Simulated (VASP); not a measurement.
## Sn2Ir: electric field gradients with LDA

Sn2Ir:

```xyz
3
Lattice="0.0000 3.2324 3.1690 3.2324 0.0000 3.1690 3.2324 3.2324 0.0000" Properties=species:S:1:pos:R:3 pbc="T T T"
Sn    1.6162    1.6162    1.5845
Sn    4.8486    4.8486    4.7535
Ir    0.0000    0.0000    0.0000
```

This cell differs from its parent crystal: equal xx and yy strain of +2 %.

```
Program                : VASP 6.6.1
Task                   : electric field gradients
Functional             : LDA
Potentials or basis    : VASP PAW LDA potentials, release 64 (Sn_d, Ir)
Cutoff                 : 520 eV
k mesh                 : 10 × 10 × 10
Occupations            : fermi-dirac, width 0.03 eV
Spin                   : no spin polarisation
Dipole correction      : no
Further INCAR settings : ALGO = Normal; EDIFF = 1e-08; NBANDS = 26
```

The pressure is -6.3 GPa and the band gap on the k mesh is zero (an odd number of electrons rules out a gap without spin polarisation). The largest electric field gradient by atom is Sn +5.2; Ir +11.2 V/Å².

Stress tensor (GPa, compression positive):
```
-6.85  0.00  0.00
 0.00 -6.85  0.00
 0.00  0.00 -5.33
```

Levels at points of the mesh, in eV from the Fermi level:
```csv
k point,band 15,band 16,band 17,band 18,band 19,band 20,band 21,band 22,band 23,band 24
"(0.00, 0.00, 0.00)",-2.51,-2.03,-1.96,3.34,3.34,3.57,3.78,3.85,3.85,4.56
"(0.50, 0.00, 0.00)",-2.78,-1.93,-1.93,-0.06,0.04,1.23,2.28,4.00,4.04,8.59
"(0.50, 0.50, 0.00)",-2.83,-2.36,-2.36,-2.01,-1.85,1.04,3.22,7.81,7.81,8.24
"(0.50, 0.00, 0.50)",-2.66,-2.43,-2.31,-2.07,-1.82,1.12,3.34,7.61,7.87,8.02
```

Electric field gradients, principal values (V/Å²):
```csv
atom,least,middle,greatest (by size)
1 Sn,-2.605,-2.606,5.211
2 Sn,-2.605,-2.606,5.211
3 Ir,-5.618,-5.618,11.237
```

It took 3.3 min on 1 thread of Intel Xeon 8481C, on a shared host, peak memory 0.29 GiB.

Caveat: the cell differs from its parent crystal (equal xx and yy strain of +2 %); the cell stands under tension; without QUAD_EFG the Cq values of the log hold for a quadrupole moment of 1 mb, not for the nuclei; spin-orbit coupling is left out, which moves the levels of the heavy elements.
